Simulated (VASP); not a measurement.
Write the native input for VASP 6.6.1 that does the following.

```yaml
Task: single point
Functional: PBE
Dispersion: D3(BJ)
Potentials_or_basis: VASP PAW PBE potentials, release 64 (Ga_d, P, Si, Ge_d)
Cutoff: 410 eV
k_mesh: 9 × 9 × 1
Occupations: gaussian, width 0.1 eV
Spin: no spin polarisation
Dipole_correction: yes
Further_INCAR_settings: ALGO = Normal; EDIFF = 1e-06; NBANDS = 26; NELMDL = -8
```

The structure of GaSiGeP lies in POSCAR:

```
GaSiGeP
1.0
    3.9009298307      0.0000000000      0.0000000000
   -1.9504649153      3.3783043318      0.0000000000
    0.0000000000      0.0000000000     18.4848148532
Ga P Si Ge
1 1 1 1
Direct
    0.3333333333      0.6666666667      0.2649096283
    0.6666666667      0.3333333333      0.2434430659
    0.0000000000      1.0000000000      0.5141958374
    0.3333333333      0.6666666667      0.4823854338
```

These files were run (other wordings do the same):

INCAR

```
SYSTEM = GaSiGeP
ALGO = Normal ; DIPOL = 0.5 0.5 0.376
EDIFF = 1E-6 ; ENCUT = 410
GGA = PE ; GGA_COMPAT = .False.
IDIPOL = 3 ; ISIF = 2
ISMEAR = 0 ; IVDW = 12
LASPH = .True. ; LCHARG = .True.
LDIPOL = .True. ; LELF = .True.
LREAL = .False. ; LVACPOTAV = .True.
LVHAR = .True. ; LWAVE = .False.
NBANDS = 26 ; NELM = 120
NELMDL = -8 ; PREC = Accurate
SIGMA = 0.1
```

KPOINTS

```
k-points
0
Gamma
  9 9 1
  0 0 0
```

Potentials or basis: VASP PAW PBE potentials, release 64 (Ga_d, P, Si, Ge_d).

Launch:

```console
$ cat potpaw_PBE.64/Ga_d/POTCAR potpaw_PBE.64/P/POTCAR potpaw_PBE.64/Si/POTCAR potpaw_PBE.64/Ge_d/POTCAR > POTCAR
$ mpirun -np 1 vasp_std > vasp.out
```

It gave:

```json
{"Largest force": "0.189 eV/Å", "Band gap on the k mesh": "0.16 eV", "Dispersion energy per atom": "-0.192 eV"}
```

Caveat: semilocal functionals underestimate gaps, and a narrow one can read as zero.

It took 97 s on 1 thread of Intel Xeon 8481C (shared host), peak memory 0.34 GiB.
